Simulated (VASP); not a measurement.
# LiF (I4/mmm) in VASP: a series of runs

Runs on LiF. Level: r2SCAN. Tasks: single point.

Everything below comes from runs of VASP 6.6.1. Logs are shortened: lines on timing, memory, paths and dates and some standing lists are left out, and cuts for length are marked.

### Step 1. The cell of the first run

Symmetry: I4/mmm, No. 139, tetragonal system. The conventional cell has a = 2.976 Å, b = 2.976 Å, c = 4.028 Å, α = 90.00°, β = 90.00°, γ = 90.00°. Within 2.7 Å of Li (site symmetry 4/mmm) lie 6 F at 2.01 to 2.10 Å. F (site symmetry 4/mmm) has 6 Li at 2.01 to 2.10 Å within 2.7 Å.

### Step 2. Single point, r2SCAN (strain +0.0450 x Voigt [1, 1, 0, 0, 0, 0])

The input, POSCAR:

```
LiF
1.0
    0.0000000000      2.1046300000      2.0140000000
    2.1046300000      0.0000000000      2.0140000000
    2.1046300000      2.1046300000      0.0000000000
Li F
1 1
Direct
    0.0000000000      0.0000000000      0.0000000000
    0.5000000000      0.5000000000      0.5000000000
```

The input, INCAR.step1:

```
SYSTEM = LiF
PREC = Accurate
ENCUT = 1490
ISMEAR = 0
SIGMA = 0.05
LREAL = .FALSE.
LASPH = .TRUE.
NELM = 120
NBANDS = 12
GGA = PE
ALGO = Normal
EDIFF = 1E-5
LWAVE = .TRUE.
LCHARG = .FALSE.
GGA_COMPAT = .FALSE.
```

The input, INCAR.step2:

```
SYSTEM = LiF
PREC = Accurate
ENCUT = 1490
EDIFF = 1E-6
ISMEAR = 0
SIGMA = 0.05
LREAL = .FALSE.
LASPH = .TRUE.
NELM = 120
ALGO = Normal
ISIF = 2
LWAVE = .FALSE.
LCHARG = .FALSE.
METAGGA = R2SCAN
LMIXTAU = .TRUE.
NBANDS = 12
ISTART = 1
GGA_COMPAT = .FALSE.
```

The input, KPOINTS:

```
Automatic mesh
0
G
  10 10 10
  0 0 0
```

Potentials or basis: VASP PAW PBE potentials, release 64 (Li_sv, F_h).

Command:

```sh
cat potpaw_PBE.64/Li_sv/POTCAR potpaw_PBE.64/F_h/POTCAR > POTCAR
cp INCAR.step1 INCAR
mpirun -np 1 vasp_std > vasp.out
cp INCAR.step2 INCAR
mpirun -np 1 vasp_std > vasp.out
```

OUTCAR:

```text
SYSTEM = LiF
   PREC = Accurate
   ENCUT = 1490
   EDIFF = 1E-6
   ISMEAR = 0
   LREAL = .FALSE.
   LASPH = .TRUE.
   NELM = 120
   ISIF = 2
   METAGGA = R2SCAN
   ISTART = 1

 ion  position               nearest neighbor table
   1  0.000  0.000  0.000-   2 2.01   2 2.01
   2  0.500  0.500  0.500-   1 2.01   1 2.01

  LATTYP: Found a body centered tetragonal cell.
 ALAT       =     2.9763962898
 C/A-ratio  =     1.3533144138

  Lattice vectors:

 A1 = (   0.0000000000,  -2.1046300000,  -2.0140000000)
 A2 = (   0.0000000000,   2.1046300000,  -2.0140000000)
 A3 = (   2.1046300000,   0.0000000000,   2.0140000000)

Analysis of symmetry for initial positions (statically):
=====================================================================
 Subroutine PRICEL returns:
 Original cell was already a primitive cell.

 Routine SETGRP: Setting up the symmetry group for a
 body centered tetragonal supercell.

 Subroutine GETGRP returns: Found 16 space group operations
 (whereof 16 operations were pure point group operations)
 out of a pool of 16 trial point group operations.

The static configuration has the point symmetry D_4h.

Analysis of symmetry for dynamics (positions and initial velocities):
=====================================================================
 Subroutine PRICEL returns:
 Original cell was already a primitive cell.

 Routine SETGRP: Setting up the symmetry group for a
 body centered tetragonal supercell.

 Subroutine GETGRP returns: Found 16 space group operations
 (whereof 16 operations were pure point group operations)
 out of a pool of 16 trial point group operations.

The dynamic configuration has the point symmetry D_4h.

 Subroutine INISYM returns: Found 16 space group operations
 (whereof 16 operations are pure point group operations),
 and found     1 'primitive' translations

----------------------------------------------------------------------------------------

                                     Primitive cell

  volume of cell :      17.8419

  direct lattice vectors                    reciprocal lattice vectors
     0.000000000  2.104630000  2.014000000    -0.237571450  0.237571450  0.248262165
     2.104630000  0.000000000  2.014000000     0.237571450 -0.237571450  0.248262165
     2.104630000  2.104630000  0.000000000     0.237571450  0.237571450 -0.248262165

  length of vectors
     2.913016210  2.913016210  2.976396290     0.417749315  0.417749315  0.417749315

  position of ions in fractional coordinates (direct lattice)
     0.000000000  0.000000000  0.000000000
     0.500000000  0.500000000  0.500000000

  ion indices of the primitive-cell ions
   primitive index   ion index
                 1           1
                 2           2

----------------------------------------------------------------------------------------

 KPOINTS: Automatic mesh

Automatic generation of k-mesh.
 Grid dimensions read from file:
 generate k-points for:   10   10   10

 Generating k-lattice:

  Cartesian coordinates                     Fractional coordinates (reciprocal lattice)
    -0.023757145  0.023757145  0.024826216     0.100000000 -0.000000000  0.000000000
     0.023757145 -0.023757145  0.024826216    -0.000000000  0.100000000  0.000000000
     0.023757145  0.023757145 -0.024826216     0.000000000  0.000000000  0.100000000

  Length of vectors
     0.041774931  0.041774931  0.041774931

  Shift w.r.t. Gamma in fractional coordinates (k-lattice)
     0.000000000  0.000000000  0.000000000

 Subroutine IBZKPT returns following result:
 ===========================================

 Found    102 irreducible k-points:

 Following reciprocal coordinates:
            Coordinates               Weight
  0.000000  0.000000  0.000000      1.000000
  0.100000 -0.000000  0.000000      8.000000
  0.200000 -0.000000  0.000000      8.000000
  0.300000 -0.000000  0.000000      8.000000
  0.400000 -0.000000  0.000000      8.000000
  0.500000 -0.000000  0.000000      4.000000
[... 16 lines left out ...]
  0.300000  0.300000  0.000000      2.000000
  0.400000  0.300000  0.000000      8.000000
 [... further k-points ...]
   k-points           NKPTS =    102   k-points in BZ     NKDIM =    102   number of bands    NBANDS=     12
   number of dos      NEDOS =    301   number of ions     NIONS =      2
   total plane-waves  NPLWV =  64000
   dimension x,y,z NGX =    40 NGY =   40 NGZ =   40
   dimension x,y,z NGXF=    80 NGYF=   80 NGZF=   80
   ions per type =               1   1
   NGX,Y,Z   is equivalent  to a cutoff of  22.83, 22.83, 22.34 a.u.
   NGXF,Y,Z  is equivalent  to a cutoff of  45.66, 45.66, 44.68 a.u.
 SYSTEM =  LiF
   PREC   = accura    normal or accurate (medium, high low for compatibility)
   ISTART =      1    job   : 0-new  1-cont  2-samecut
   ICHARG =      0    charge: 1-file 2-atom 10-const
   ISPIN  =      1    spin polarized calculation?
   LNONCOLLINEAR =      F non collinear calculations
   LSORBIT =      F    spin-orbit coupling
   LASPH  =      T    aspherical Exc in radial PAW
   ENCUT  = 1490.0 eV 109.51 Ry   10.46 a.u.   9.17  9.17  9.37*2*pi/ulx,y,z
   NELM   =    120;   NELMIN=  2; NELMDL=  0     # of ELM steps
   EDIFF  = 0.1E-05   stopping-criterion for ELM
   LREAL  =      F    real-space projection
   EDIFFG = 0.1E-04   stopping-criterion for IOM
   NSW    =      0    number of steps for IOM
   IBRION =     -1    ionic relax: 0-MD 1-quasi-New 2-CG
   NFREE  =      0    steps in history (QN), initial steepest desc. (CG)
   ISIF   =      2    stress and relaxation
   ISYM   =      2    0-nonsym 1-usesym 2-fastsym
   POTIM  = 0.5000    time-step for ionic-motion
   TEBEG  =    0.0;   TEEND  =   0.0 temperature during run
   PSTRESS=    0.0 pullay stress
   NELECT =      10.0000    total number of electrons
   NUPDOWN=      -1.0000    fix difference up-down
   EMIN   =  10.00;   EMAX   =-10.00  energy-range for DOS
   EFERMI =   0.00;   METHOD = LEGACY
   ISMEAR =     0;   SIGMA  =   0.05  broadening in eV -4-tet -1-fermi 0-gaus
   EFERMI_NEDOS =   21; number of points for ismear=-14 and -15
   IALGO  =     38    algorithm
   IMIX   =      4    mixing-type and parameters
     AMIX     =   0.40;   BMIX     =  1.00
     AMIX_MAG =   1.60;   BMIX_MAG =  1.00
  volume/ion in A,a.u.               =       8.92        60.20
  Fermi-wavevector in a.u.,A,eV,Ry     =   1.349774  2.550704 24.788329  1.821891
  Thomas-Fermi vector in A             =   2.477334
   LORBIT       =      0    0 simple, 1 ext, 2 COOP (PROOUT), +10 PAW based schemes
   METAGGA = R2SCAN    functional components
   LHFCALC =     F    Hartree Fock is set to
   AEXX    =    0.0000 exact exchange contribution
   IVDW    =     0    specifies the selected vdW correction
   LEPSILON=     F    determine dielectric tensor
   LRPA    =     F    only Hartree local field effects (RPA)
 non-spin polarized calculation
 Gauss-broadening in eV      SIGMA  =   0.05
  energy-cutoff  :     1490.00
  volume of cell :       17.84
 maximum number of plane-waves:      2376
 NGX is ok and might be reduce to    40

 number of electron      10.0000000 magnetization

 Free energy of the ion-electron system (eV)
  ---------------------------------------------------
  ext. energy  EPLUGINS =         0.00000000
  ---------------------------------------------------
  free energy    TOTEN  =       -11.86175540 eV

  energy without entropy =      -11.86175540  energy(sigma->0) =      -11.86175540

 E-fermi :  -1.2189     XC(G=0): -10.0801

 val. band max:       -1.6322968604   @ k =   0.0000   0.0000   0.0000
 cond. band min:       7.7828796974   @ k =   0.0000   0.0000   0.0000
 fundamental gap:      9.4151765578
 Fermi energy:        -1.2189453231

 k-point     1 :       0.0000    0.0000    0.0000
  band No.  band energies     occupation
      1     -43.8995      2.00000
      2     -22.5341      2.00000
      3      -1.7398      2.00000
      4      -1.6323      2.00000
      5      -1.6323      2.00000
      6       7.7829      0.00000
      7      22.7946      0.00000
      8      22.7946      0.00000
      9      22.9079      0.00000
     10      22.9079      0.00000
     11      23.2320      0.00000
     12      23.8657      0.00000

 k-point     2 :       0.1000   -0.0000    0.0000
  band No.  band energies     occupation
      1     -43.8958      2.00000
      2     -22.5021      2.00000
      3      -1.9327      2.00000
      4      -1.7063      2.00000
      5      -1.6603      2.00000
      6       8.0688      0.00000
      7      20.1300      0.00000
      8      21.4018      0.00000
      9      22.0842      0.00000
     10      24.0513      0.00000
     11      24.0915      0.00000
     12      24.5894      0.00000

 k-point     3 :       0.2000   -0.0000    0.0000
  band No.  band energies     occupation
      1     -43.8861      2.00000
      2     -22.4170      2.00000
      3      -2.5340      2.00000
      4      -1.7505      2.00000
      5      -1.7324      2.00000
      6       8.7306      0.00000
      7      17.6605      0.00000
      8      19.9068      0.00000
      9      20.7256      0.00000
     10      25.0737      0.00000
     11      25.3236      0.00000
     12      25.6643      0.00000

 k-point     4 :       0.3000   -0.0000    0.0000
  band No.  band energies     occupation
      1     -43.8742      2.00000
      2     -22.3084      2.00000
      3      -3.2098      2.00000
      4      -1.8193      2.00000
      5      -1.7941      2.00000
      6       9.3533      0.00000
      7      16.1182      0.00000
      8      18.6892      0.00000
      9      19.5312      0.00000
     10      26.3734      0.00000
     11      26.8457      0.00000
     12      27.2082      0.00000

 k-point     5 :       0.4000   -0.0000    0.0000
  band No.  band energies     occupation
      1     -43.8645      2.00000
      2     -22.2178      2.00000
      3      -3.7133      2.00000
      4      -1.8876      2.00000
      5      -1.8274      2.00000
      6       9.6458      0.00000
      7      15.4900      0.00000
      8      17.9135      0.00000
      9      18.7444      0.00000
     10      27.8354      0.00000
     11      28.3097      0.00000
     12      28.9149      0.00000
[... 228 lines left out ...]
      1     -43.8619      2.00000
      2     -22.1593      2.00000
      3      -3.4165      2.00000
      4      -2.7007      2.00000
      5      -1.9303      2.00000
      6      10.6511      0.00000
      7      15.1717      0.00000
      8      18.2218      0.00000
      9      18.4773      0.00000
     10      27.1891      0.00000
     11      27.3904      0.00000
     12      28.2025      0.00000

 k-point    22 :      -0.2000    0.2000    0.0000
  band No.  band energies     occupation
      1     -43.8712      2.00000
      2     -22.2577      2.00000
      3      -3.0331      2.00000
      4      -2.4921      2.00000
      5      -1.7935      2.00000
      6       9.9443      0.00000
      7      16.0134      0.00000
      8      18.8134      0.00000
      9      18.8350      0.00000
     10      25.6712      0.00000
     11      26.8057      0.00000
     12      28.4837      0.00000

 k-point    23 :       0.3000    0.3000    0.0000
  band No.  band energies     occupation
      1     -43.8641      2.00000
      2     -22.1864      2.00000
      3      -3.3139      2.00000
      4      -2.2862      2.00000
      5      -2.2862      2.00000
      6      11.1081      0.00000
      7      16.4796      0.00000
      8      18.4119      0.00000
      9      18.9162      0.00000
     10      18.9162      0.00000
     11      32.3529      0.00000
     12      32.9738      0.00000

 k-point    24 :       0.4000    0.3000    0.0000
  band No.  band energies     occupation
      1     -43.8567      2.00000
      2     -22.0949      2.00000
      3      -3.6856      2.00000
      4      -2.4707      2.00000
      5      -2.3893      2.00000
      6      12.0183      0.00000
      7      15.3611      0.00000
      8      17.8128      0.00000
      9      18.6896      0.00000
     10      19.6779      0.00000
     11      32.2986      0.00000
     12      32.8359      0.00000

 [... further k-points ...]

------------------------ aborting loop because EDIFF is reached ----------------------------------------

  FORCE on cell =-STRESS in cart. coord.  units (eV):
  Direction    XX          YY          ZZ          XY          YZ          ZX
  --------------------------------------------------------------------------------------
  -------------------------------------------------------------------------------------
  Total       -0.9457704     -0.9457704     -0.7340904      0.0000000      0.0000000      0.0000000
  in kB      -84.9288700    -84.9288700    -65.9202994      0.0000000      0.0000000      0.0000000
  external PRESSURE =     -78.5926798 kB  Pullay stress =       0.0000000 kB

 VOLUME and BASIS-vectors are now :
 -----------------------------------------------------------------------------
  energy-cutoff  :     1490.00
  volume of cell :       17.84
      direct lattice vectors                 reciprocal lattice vectors
     0.000000000  2.104630000  2.014000000    -0.237571450  0.237571450  0.248262165
     2.104630000  0.000000000  2.014000000     0.237571450 -0.237571450  0.248262165
     2.104630000  2.104630000  0.000000000     0.237571450  0.237571450 -0.248262165

 POSITION                                       TOTAL-FORCE (eV/Angst)
 -----------------------------------------------------------------------------------
      0.00000      0.00000      0.00000        -0.000000     -0.000000     -0.000000
      2.10463      2.10463      2.01400         0.000000      0.000000      0.000000
 -----------------------------------------------------------------------------------
    total drift:                                0.000000     -0.000000      0.000000

  FREE ENERGIE OF THE ION-ELECTRON SYSTEM (eV)
  ---------------------------------------------------
  free  energy   TOTEN  =       -11.8617553959 eV

  energy  without entropy=      -11.8617553959  energy(sigma->0) =      -11.86175540
```

Run time: 10 min. Hardware: 1 thread of AMD EPYC 7R43 (Zen 3), shared host; peak memory 0.27 GiB.

What came out:

| Quantity | Value |
| --- | --- |
| Free energy | -11.8618 eV |
| Pressure | -7.9 GPa |
| Band gap on the k mesh | 9.42 eV |

Caveat: the cell differs from its parent crystal (strain +0.0450 x Voigt [1, 1, 0, 0, 0, 0]); the cell stands under tension; the PAW data sets were made with another functional, which shifts forces and pressure a little. A k mesh can miss the band edges.

### Step 3. Single point, r2SCAN (strain +0.0600 x Voigt [1, 1, 0, 0, 0, 0])

The input, POSCAR:

```
LiF
1.0
    0.0000000000      2.1348400000      2.0140000000
    2.1348400000      0.0000000000      2.0140000000
    2.1348400000      2.1348400000      0.0000000000
Li F
1 1
Direct
    0.0000000000      0.0000000000      0.0000000000
    0.5000000000      0.5000000000      0.5000000000
```

The input, INCAR.step1:

```
SYSTEM = LiF
PREC = Accurate
ENCUT = 1490
ISMEAR = 0
SIGMA = 0.05
LREAL = .False.
LASPH = .True.
NELM = 120
NBANDS = 12
GGA = PE
ALGO = Normal
EDIFF = 1E-5
LWAVE = .True.
LCHARG = .False.
GGA_COMPAT = .False.
```

The input, INCAR.step2:

```
SYSTEM = LiF
PREC = Accurate
ENCUT = 1490
EDIFF = 1E-6
ISMEAR = 0
SIGMA = 0.05
LREAL = .False.
LASPH = .True.
NELM = 120
ALGO = Normal
ISIF = 2
LWAVE = .False.
LCHARG = .False.
METAGGA = R2SCAN
LMIXTAU = .True.
NBANDS = 12
ISTART = 1
GGA_COMPAT = .False.
```

The input, KPOINTS:

```
Automatic mesh
0
Gamma
  10 10 10
  0 0 0
```

Potentials or basis: VASP PAW PBE potentials, release 64 (Li_sv, F_h).

Command:

```sh
cat potpaw_PBE.64/Li_sv/POTCAR potpaw_PBE.64/F_h/POTCAR > POTCAR
cp INCAR.step1 INCAR
mpirun -np 1 vasp_std > vasp.out
cp INCAR.step2 INCAR
mpirun -np 1 vasp_std > vasp.out
```

Wall time 8.6 min (1 thread of AMD EPYC 7R43 (Zen 3), shared host); peak memory 0.27 GiB.

Results (log left out):

```yaml
Free_energy: -11.8332 eV
Pressure: -9.0 GPa
Band_gap_on_the_k_mesh: 9.15 eV
```

Stress tensor (GPa, compression positive):
```
-9.67  0.00  0.00
 0.00 -9.67  0.00
 0.00  0.00 -7.59
```

Levels at points of the mesh, in eV from the valence-band top:
```
           k point  band 2  band 3  band 4  band 5  band 6  band 7  band 8  band 9
(0.00, 0.00, 0.00)  -20.84   -0.14    0.00    0.00    9.15   23.93   23.93   24.24
(0.50, 0.00, 0.00)  -20.51   -2.20   -0.29   -0.20   11.17   16.65   18.92   19.99
(0.50, 0.50, 0.00)  -20.29   -2.55   -0.98   -0.98   15.61   16.35   17.71   19.91
(0.50, 0.00, 0.50)  -20.34   -2.58   -1.00   -0.68   14.56   17.14   17.53   20.31
```

Caveat: the cell differs from its parent crystal (strain +0.0600 x Voigt [1, 1, 0, 0, 0, 0]); the cell stands under tension; the PAW data sets were made with another functional, which shifts forces and pressure a little.
